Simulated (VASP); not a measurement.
# Te (P3_121) in VASP: further runs

Te is run at these levels: RPBE; tasks: single point.

Everything below comes from runs of VASP 6.6.1. Logs are shortened: lines on timing, memory, paths and dates and some standing lists are left out, and cuts for length are marked.

## Step 1: The cell of the first run

The structure is trigonal, space group P3_121 (No. 152). Conventional cell: a = 6.276 Å, b = 6.276 Å, c = 5.539 Å, α = 90.00°, β = 90.00°, γ = 120.00°. Te (site symmetry 2) has 2 Te at 2.65 Å within 3.5 Å.

## Step 2: Single point, RPBE (62.98 Å³/atom)

INCAR reads:

```
PREC = Accurate
ENCUT = 500
EDIFF = 1E-6
ISMEAR = -1
SIGMA = 0.05
LREAL = F
LASPH = T
NELM = 120
ALGO = Normal
ISIF = 2
LWAVE = F
LCHARG = F
GGA = RP
NBANDS = 16
GGA_COMPAT = F
```

KPOINTS reads:

```
regular mesh
0
Gamma
  5 5 5
```

POSCAR reads:

```
Te
1.0
    6.2759384974      0.0000000000      0.0000000000
   -3.1379692487      5.4351221714      0.0000000000
    0.0000000000      0.0000000000      5.5389750480
Te
3
Direct
    0.1748769752      1.0000000000      0.3333333333
    1.0000000000      0.1748769752      0.6666666667
    0.8251230248      0.8251230248      0.0000000000
```

Potentials or basis: VASP PAW PBE potentials, release 64 (Te).

On the command line:

```console
$ cat potpaw_PBE.64/Te/POTCAR > POTCAR
$ mpirun -np 1 vasp_std > vasp.out
```

OUTCAR:

```text
PREC = Accurate
   ENCUT = 500
   EDIFF = 1E-6
   ISMEAR = -1
   LREAL = F
   LASPH = T
   NELM = 120
   ISIF = 2
   GGA = RP

 ion  position               nearest neighbor table
   1  0.175  0.000  0.333-   3 2.65   2 2.65
   2  0.000  0.175  0.667-   3 2.65   1 2.65
   3  0.825  0.825  0.000-   1 2.65   2 2.65

  LATTYP: Found a hexagonal cell.
 ALAT       =     6.2759384974
 C/A-ratio  =     0.8825731881

  Lattice vectors:

 A1 = (   6.2759384974,   0.0000000000,   0.0000000000)
 A2 = (  -3.1379692487,   5.4351221714,   0.0000000000)
 A3 = (   0.0000000000,   0.0000000000,   5.5389750480)

Analysis of symmetry for initial positions (statically):
=====================================================================
 Subroutine PRICEL returns:
 Original cell was already a primitive cell.

 Routine SETGRP: Setting up the symmetry group for a
 hexagonal supercell.

 Subroutine GETGRP returns: Found  6 space group operations
 (whereof  2 operations were pure point group operations)
 out of a pool of 24 trial point group operations.

The static configuration has the point symmetry C_2 .
 The point group associated with its full space group is D_3 .

Analysis of symmetry for dynamics (positions and initial velocities):
=====================================================================
 Subroutine PRICEL returns:
 Original cell was already a primitive cell.

 Routine SETGRP: Setting up the symmetry group for a
 hexagonal supercell.

 Subroutine GETGRP returns: Found  6 space group operations
 (whereof  2 operations were pure point group operations)
 out of a pool of 24 trial point group operations.

The dynamic configuration has the point symmetry C_2 .
 The point group associated with its full space group is D_3 .

 Subroutine INISYM returns: Found  6 space group operations
 (whereof  2 operations are pure point group operations),
 and found     1 'primitive' translations

----------------------------------------------------------------------------------------

                                     Primitive cell

  volume of cell :     188.9372

  direct lattice vectors                    reciprocal lattice vectors
     6.275938497  0.000000000  0.000000000     0.159338719  0.091994252  0.000000000
    -3.137969249  5.435122171  0.000000000     0.000000000  0.183988504  0.000000000
     0.000000000  0.000000000  5.538975048     0.000000000  0.000000000  0.180538817

  length of vectors
     6.275938497  6.275938497  5.538975048     0.183988504  0.183988504  0.180538817

  position of ions in fractional coordinates (direct lattice)
     0.174876975  0.000000000  0.333333333
     1.000000000  0.174876975  0.666666667
     0.825123025  0.825123025  0.000000000

  ion indices of the primitive-cell ions
   primitive index   ion index
                 1           1
                 2           2
                 3           3

----------------------------------------------------------------------------------------

 KPOINTS: regular mesh

Automatic generation of k-mesh.
 Grid dimensions read from file:
 generate k-points for:    5    5    5

 Generating k-lattice:

  Cartesian coordinates                     Fractional coordinates (reciprocal lattice)
     0.031867744  0.018398850  0.000000000     0.200000000 -0.000000000  0.000000000
     0.000000000  0.036797701  0.000000000     0.000000000  0.200000000  0.000000000
     0.000000000  0.000000000  0.036107763     0.000000000  0.000000000  0.200000000

  Length of vectors
     0.036797701  0.036797701  0.036107763

  Shift w.r.t. Gamma in fractional coordinates (k-lattice)
     0.000000000  0.000000000  0.000000000

 Subroutine IBZKPT returns following result:
 ===========================================

 Found     19 irreducible k-points:

 Following reciprocal coordinates:
            Coordinates               Weight
  0.000000  0.000000  0.000000      1.000000
  0.200000 -0.000000  0.000000      6.000000
  0.400000  0.000000  0.000000      6.000000
  0.200000  0.200000  0.000000      6.000000
  0.400000  0.200000  0.000000      6.000000
  0.000000  0.000000  0.200000      2.000000
[... 11 lines left out ...]
  0.200000  0.200000  0.400000     12.000000
  0.400000  0.200000  0.400000     12.000000
   k-points           NKPTS =     19   k-points in BZ     NKDIM =     19   number of bands    NBANDS=     16
   number of dos      NEDOS =    301   number of ions     NIONS =      3
   total plane-waves  NPLWV =  92160
   dimension x,y,z NGX =    48 NGY =   48 NGZ =   40
   dimension x,y,z NGXF=    96 NGYF=   96 NGZF=   80
   ions per type =               3
   NGX,Y,Z   is equivalent  to a cutoff of  12.71, 12.71, 12.01 a.u.
   NGXF,Y,Z  is equivalent  to a cutoff of  25.43, 25.43, 24.01 a.u.
 SYSTEM =  unknown system
   PREC   = accura    normal or accurate (medium, high low for compatibility)
   ISTART =      0    job   : 0-new  1-cont  2-samecut
   ICHARG =      2    charge: 1-file 2-atom 10-const
   ISPIN  =      1    spin polarized calculation?
   LNONCOLLINEAR =      F non collinear calculations
   LSORBIT =      F    spin-orbit coupling
   LASPH  =      T    aspherical Exc in radial PAW
   ENCUT  =  500.0 eV  36.75 Ry    6.06 a.u.  11.44 11.44 10.10*2*pi/ulx,y,z
   NELM   =    120;   NELMIN=  2; NELMDL= -5     # of ELM steps
   EDIFF  = 0.1E-05   stopping-criterion for ELM
   LREAL  =      F    real-space projection
   EDIFFG = 0.1E-04   stopping-criterion for IOM
   NSW    =      0    number of steps for IOM
   IBRION =     -1    ionic relax: 0-MD 1-quasi-New 2-CG
   NFREE  =      0    steps in history (QN), initial steepest desc. (CG)
   ISIF   =      2    stress and relaxation
   ISYM   =      2    0-nonsym 1-usesym 2-fastsym
   POTIM  = 0.5000    time-step for ionic-motion
   TEBEG  =    0.0;   TEEND  =   0.0 temperature during run
   PSTRESS=    0.0 pullay stress
   NELECT =      18.0000    total number of electrons
   NUPDOWN=      -1.0000    fix difference up-down
   EMIN   =  10.00;   EMAX   =-10.00  energy-range for DOS
   EFERMI =   0.00;   METHOD = LEGACY
   ISMEAR =    -1;   SIGMA  =   0.05  broadening in eV -4-tet -1-fermi 0-gaus
   EFERMI_NEDOS =   21; number of points for ismear=-14 and -15
   IALGO  =     38    algorithm
   IMIX   =      4    mixing-type and parameters
     AMIX     =   0.40;   BMIX     =  1.00
     AMIX_MAG =   1.60;   BMIX_MAG =  1.00
  volume/ion in A,a.u.               =      62.98       425.00
  Fermi-wavevector in a.u.,A,eV,Ry     =   0.747699  1.412945  7.606379  0.559053
  Thomas-Fermi vector in A             =   1.843814
   LORBIT       =      0    0 simple, 1 ext, 2 COOP (PROOUT), +10 PAW based schemes
   GGA     = RP    functional components
   LHFCALC =     F    Hartree Fock is set to
   AEXX    =    0.0000 exact exchange contribution
   IVDW    =     0    specifies the selected vdW correction
   LEPSILON=     F    determine dielectric tensor
   LRPA    =     F    only Hartree local field effects (RPA)
 non-spin polarized calculation
  energy-cutoff  :      500.00
  volume of cell :      188.94
 maximum number of plane-waves:      4820
 NGX is ok and might be reduce to    48

 number of electron      18.0000000 magnetization

 Free energy of the ion-electron system (eV)
  ---------------------------------------------------
  ext. energy  EPLUGINS =         0.00000000
  ---------------------------------------------------
  free energy    TOTEN  =        -8.27205659 eV

  energy without entropy =       -8.27205659  energy(sigma->0) =       -8.27205659

 E-fermi :   1.3588     XC(G=0):  -5.8808

 val. band max:        0.4176752378   @ k =   0.4000   0.2000   0.4000
 cond. band min:       2.3119189216   @ k =   0.4000   0.2000   0.4000
 fundamental gap:      1.8942436839
 Fermi energy:         1.3588376417

 k-point     1 :       0.0000    0.0000    0.0000
  band No.  band energies     occupation
      1     -12.3297      2.00000
      2      -9.0008      2.00000
      3      -9.0008      2.00000
      4      -2.8081      2.00000
      5      -2.8081      2.00000
      6      -1.7806      2.00000
[... 8 lines left out ...]
     15       6.5723      0.00000
     16       7.2911      0.00000

 k-point     2 :       0.2000   -0.0000    0.0000
  band No.  band energies     occupation
      1     -12.3213      2.00000
      2      -9.0172      2.00000
      3      -9.0030      2.00000
      4      -2.8656      2.00000
      5      -2.8381      2.00000
      6      -1.7046      2.00000
[... 8 lines left out ...]
     15       6.7875      0.00000
     16       7.3165      0.00000

 k-point     3 :       0.4000    0.0000    0.0000
  band No.  band energies     occupation
      1     -12.3075      2.00000
      2      -9.0440      2.00000
      3      -9.0064      2.00000
      4      -2.9437      2.00000
      5      -2.8814      2.00000
      6      -1.5599      2.00000
[... 8 lines left out ...]
     15       6.7197      0.00000
     16       7.1722      0.00000

 k-point     4 :       0.2000    0.2000    0.0000
  band No.  band energies     occupation
      1     -12.3102      2.00000
      2      -9.0338      2.00000
      3      -9.0108      2.00000
      4      -2.9208      2.00000
      5      -2.8843      2.00000
      6      -1.5799      2.00000
[... 8 lines left out ...]
     15       6.7902      0.00000
     16       7.3020      0.00000
[... 229 lines left out ...]
 k-point    17 :       0.0000    0.4000    0.4000
  band No.  band energies     occupation
      1     -11.6825      2.00000
      2     -10.9484      2.00000
      3      -7.5397      2.00000
      4      -3.6324      2.00000
      5      -2.7819      2.00000
      6      -2.3318      2.00000
[... 8 lines left out ...]
     15       6.7621      0.00000
     16       7.1241      0.00000

 k-point    18 :       0.2000    0.2000    0.4000
  band No.  band energies     occupation
      1     -11.6847      2.00000
      2     -10.9498      2.00000
      3      -7.5304      2.00000
      4      -3.6222      2.00000
      5      -2.7674      2.00000
      6      -2.3235      2.00000
[... 8 lines left out ...]
     15       6.6791      0.00000
     16       7.4338      0.00000

 k-point    19 :       0.4000    0.2000    0.4000
  band No.  band energies     occupation
      1     -11.6789      2.00000
      2     -10.9460      2.00000
      3      -7.5546      2.00000
      4      -3.6441      2.00000
      5      -2.8163      2.00000
      6      -2.3522      2.00000
[... 8 lines left out ...]
     15       6.8493      0.00000
     16       7.3113      0.00000

------------------------ aborting loop because EDIFF is reached ----------------------------------------

  FORCE on cell =-STRESS in cart. coord.  units (eV):
  Direction    XX          YY          ZZ          XY          YZ          ZX
  --------------------------------------------------------------------------------------
  -------------------------------------------------------------------------------------
  Total        2.7093341      2.7093341      5.0879480      0.0000000      0.0000000      0.0000000
  in kB       22.9750119     22.9750119     43.1455341      0.0000000      0.0000000      0.0000000
  external PRESSURE =      29.6985193 kB  Pullay stress =       0.0000000 kB

 VOLUME and BASIS-vectors are now :
 -----------------------------------------------------------------------------
  energy-cutoff  :      500.00
  volume of cell :      188.94
      direct lattice vectors                 reciprocal lattice vectors
     6.275938497  0.000000000  0.000000000     0.159338719  0.091994252  0.000000000
    -3.137969249  5.435122171  0.000000000     0.000000000  0.183988504  0.000000000
     0.000000000  0.000000000  5.538975048     0.000000000  0.000000000  0.180538817

 POSITION                                       TOTAL-FORCE (eV/Angst)
 -----------------------------------------------------------------------------------
      1.09752      0.00000      1.84633         1.566082     -0.000000     -0.000000
     -0.54876      0.95048      3.69265        -0.783041      1.356267      0.000000
      2.58921      4.48464      0.00000        -0.783041     -1.356267      0.000000
 -----------------------------------------------------------------------------------
    total drift:                                0.000001      0.000001      0.000000

  FREE ENERGIE OF THE ION-ELECTRON SYSTEM (eV)
  ---------------------------------------------------
  free  energy   TOTEN  =        -8.2720565943 eV

  energy  without entropy=       -8.2720565885  energy(sigma->0) =       -8.27205659
```

Run time: 87 s. Hardware: 1 thread of Intel Xeon 8259CL, shared host; peak memory 0.29 GiB.

Results:

```
Free energy            : -8.2721 eV
Pressure               : 3.0 GPa
Largest force          : 1.566 eV/Å
Band gap on the k mesh : 1.89 eV
```

Forces in eV/Å, atoms in the order of the input:
```
Te   1.566  0.000  0.000
Te  -0.783  1.356  0.000
Te  -0.783 -1.356  0.000
```

Stress tensor (GPa, compression positive):
```
2.30 0.00 0.00
0.00 2.30 0.00
0.00 0.00 4.31
```

Levels at points of the mesh, in eV from the valence-band top:
```tsv
k point	band 7	band 8	band 9	band 10	band 11	band 12
(0.00, 0.00, 0.00)	-1.49	-1.49	-0.12	2.64	2.64	2.97
```

Caveat: the PAW data sets were made with another functional, which shifts forces and pressure a little; spin-orbit coupling is left out, which moves the levels of the heavy elements; this functional lacks dispersion, which binds layers or chains, so the pressure and a relaxed spacing across them are unreliable. A k mesh can miss the band edges.

[end of part 1 of 2]
